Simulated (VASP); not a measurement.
Si:

```xyz
1
Lattice="2.5853 0.0000 0.0000 0.0000 2.5853 0.0000 0.0000 0.0000 2.5853" Properties=species:S:1:pos:R:3 pbc="T T T"
Si    0.0000    0.0000    0.0000
```

This isn't the form of Si at room conditions, which is diamond.

* Program: VASP 6.6.1
* Task: relaxation of cell and atoms
* Functional: LDA
* Potentials or basis: VASP PAW LDA potentials, release 64 (Si)
* Cutoff: 500 eV
* k mesh: 16 × 16 × 16
* Occupations: fermi-dirac, width 0.1 eV
* Spin: no spin polarisation

At the start: pressure -8.7 GPa; volume 17.28 Å³/atom.

Task: How do energy, volume and symmetry change on relaxing?

Result: Over 3 steps the energy falls by 48.5 meV/atom and the volume is 15.64 Å³/atom (-9.5 %); space group Pm-3m (No. 221, to 0.1 Å) before and after.

Step by step:
```
step  energy change (eV)  largest force (eV/Å)  pressure (GPa)  volume (Å³)
   1              0.0000                0.0000           -8.68        17.28
   2             -0.0400                0.0000            4.64        15.04
   3             -0.0485                0.0000            0.01        15.64
```

Final structure:
```
Si
1.0
     2.50101    0.00000    0.00000
     0.00000    2.50101    0.00000
     0.00000    0.00000    2.50101
Si
1
Direct
  0.00000 0.00000 0.00000
```

Run time: the LDA cell relaxation behind this took 19 s of wall time on one MPI rank of Intel Xeon (Emerald Rapids). Launch command: `mpirun -np 1 vasp_std > vasp.out`. The host was shared, so the time is rough.
